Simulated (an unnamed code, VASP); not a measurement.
**Sc5Al11N16 in VASP and in the unnamed code**

```
CELL_PARAMETERS angstrom
6.58509 0.00465 0.00899
-3.28852 5.66977 -0.00386
0.01402 0.00115 10.18993
ATOMIC_POSITIONS crystal
Al 0.33731 0.16638 0.75562
Al 0.17141 0.83251 0.99373
Al 0.33755 0.67047 0.24593
Al 0.33874 0.67255 0.75413
Al 0.66818 0.32840 0.99385
Al 0.82692 0.16411 0.24955
Al 0.66595 0.33315 0.50462
Al 0.82644 0.16255 0.74959
Al 0.66238 0.83861 0.99738
Al 0.66460 0.83232 0.50024
Al 0.83076 0.66709 0.75325
Sc 0.16063 0.33439 0.99083
Sc 0.34107 0.16613 0.24080
Sc 0.16716 0.33493 0.49734
Sc 0.16853 0.83209 0.50264
Sc 0.83126 0.66459 0.24023
N 0.15508 0.33982 0.20072
N 0.35286 0.17550 0.44597
N 0.16710 0.33384 0.71021
N 0.34373 0.16000 0.94480
N 0.17550 0.82052 0.18274
N 0.35432 0.67828 0.43447
N 0.16571 0.83286 0.70832
N 0.34577 0.68665 0.93900
N 0.68121 0.32388 0.17909
N 0.81151 0.15696 0.44085
N 0.66716 0.33431 0.69567
N 0.81112 0.15469 0.93453
N 0.65753 0.84443 0.18496
N 0.81590 0.65751 0.44840
N 0.66572 0.83251 0.69163
N 0.83090 0.66798 0.94490
```

Alike in both runs: functional PBE; k mesh 4 × 4 × 3; no spin polarisation.

The unnamed code relaxed the structure, and its values are those at the end. VASP's run is a single point on that final structure, the one shown.

|  | VASP | unnamed code |
| --- | --- | --- |
| version | VASP 6.6.1 | unnamed code |
| potentials or method | VASP PAW PBE potentials, release 64 (Al, Sc_sv, N) | scalar-relativistic, plane waves, PAW |
| plane-wave cutoff (eV) | 520 | 420 |
| occupations | gaussian, width 0.01 eV | fixed |
| valence electrons in the cell | 168 | 168 |

```csv
,VASP,unnamed code,unnamed code less VASP
gap on the k mesh at the Fermi level (eV),3.37,3.36,-0.005
least direct gap on the mesh (eV),3.37,3.36,-0.005
pressure (GPa),-1.6,-1.7,-0.14
rms of the force components (eV/Å),0.025,0.000,-0.0249
```

The unnamed code's warnings: stress scf threshold loose.

Time and hardware:

|  | VASP | unnamed code |
| --- | --- | --- |
| wall time | not given | 82 s |
| run on | 1 core | 8 threads |
| processor | virtual AMD Turin | Intel Xeon 6975P-C (Granite Rapids) |
| launch command | `mpirun -np 1 vasp_std > vasp.out` | `dft run input.yaml --threads 8 --pin off --max-ram 20480MiB --backend cpu --events-out ev --progress --plain --runs-dir out` |

Each run was timed once on a host shared with other jobs, which can slow it. The unnamed code's time covers its whole relaxation, of 5 steps. The unnamed code was a development build.
